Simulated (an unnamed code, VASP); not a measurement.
**Two plane-wave programs on Al3GaAs4**

Contents of INCAR:

```
PREC = Accurate
ENCUT = 520
EDIFF = 1E-6
ISMEAR = 0
SIGMA = 0.1
LREAL = F
LASPH = T
NELM = 80
ALGO = Normal
ISIF = 2
LWAVE = F
LCHARG = F
GGA = PE
NBANDS = 31
```

File KPOINTS:

```
Automatic mesh
0
Gamma
  4 4 4
```

File POSCAR:

```
Al3GaAs4
1.0
   -2.7194347700      2.7194347700      5.4388695300
    2.7194347700     -2.7194347700      5.4388695300
    2.7194347700      2.7194347700     -5.4388695300
Al Ga As
3 1 4
Direct
    0.0000000000      0.0000000000      0.0000000000
    0.2500000000      0.7500000000      0.5000000000
    0.7500000000      0.2500000000      0.5000000000
    0.5000000000      0.5000000000      0.0000000000
    0.1250000000      0.1250000000      0.5000000000
    0.3750000000      0.8750000000      0.0000000000
    0.6250000000      0.6250000000      0.5000000000
    0.8750000000      0.3750000000      0.0000000000
```

Input for the unnamed code:

```yaml
crystal:
  lattice:
    - [-2.71943477, 2.71943477, 5.43886953]
    - [2.71943477, -2.71943477, 5.43886953]
    - [2.71943477, 2.71943477, -5.43886953]
  atoms:
    - { symbol: Al, position: [0.0, 0.0, 0.0] }
    - { symbol: Al, position: [0.25, 0.75, 0.5] }
    - { symbol: Al, position: [0.75, 0.25, 0.5] }
    - { symbol: Ga, position: [0.5, 0.5, 0.0] }
    - { symbol: As, position: [0.125, 0.125, 0.5] }
    - { symbol: As, position: [0.375, 0.875, 0.0] }
    - { symbol: As, position: [0.625, 0.625, 0.5] }
    - { symbol: As, position: [0.875, 0.375, 0.0] }
basis:
  ecutwfc: 420
kpoints:
  mp_grid: { grid: [4, 4, 4] }
hamiltonian:
  xc: pbe
scf:
  occupations: { method: gaussian, width: 0.1 }
  lower_state_search: "off"
output:
  forces: true
  stress: true
  eigenvalues: true
```

Alike in both runs: task single point; functional PBE; k mesh 4 × 4 × 4; occupations gaussian, width 0.1 eV; no spin polarisation.

|  | VASP | unnamed code |
| --- | --- | --- |
| version | VASP 6.6.1 | unnamed code |
| potentials or method | VASP PAW PBE potentials, release 64 (Al, Ga_d, As) | scalar-relativistic, plane waves, PAW |
| plane-wave cutoff (eV) | 520 | 420 |
| valence electrons in the cell | 42 | 82 |

VASP gave:

* gap on the k mesh at the Fermi level (eV): 1.21
* least direct gap on the mesh (eV): 1.23
* pressure (GPa): 14.9
* rms of the force components (eV/Å): 0.033

Q: What did the unnamed code give for the same quantities?

A: gap on the k mesh at the Fermi level (eV): 1.22; least direct gap on the mesh (eV): 1.24; pressure (GPa): 14.6; rms of the force components (eV/Å): 0.033.

Atom by atom the forces differ by 0.000 eV/Å (rms over components). With one functional, cell and mesh, what is left measures potentials, basis and numerics. VASP's potentials hold 42 valence electrons a cell and the unnamed code's 82, so a difference there can come from the potentials and not from the codes.

How long it took:

|  | unnamed code | VASP |
| --- | --- | --- |
| wall time | 9.4 s | not given |
| run on | 1 thread | 1 core |
| processor | Arm Neoverse V1 | Intel Xeon Platinum 8559C (Emerald Rapids) |
| launch command | `dft run input.yaml --threads 1 --pin off --max-ram 2560MiB --backend cpu --events-out ev --progress --plain --runs-dir out` | `mpirun -np 1 vasp_std > vasp.out` |

Each run was timed once on a host shared with other jobs, which can slow it. A time includes anything else that the run computed. The unnamed code was a development build.
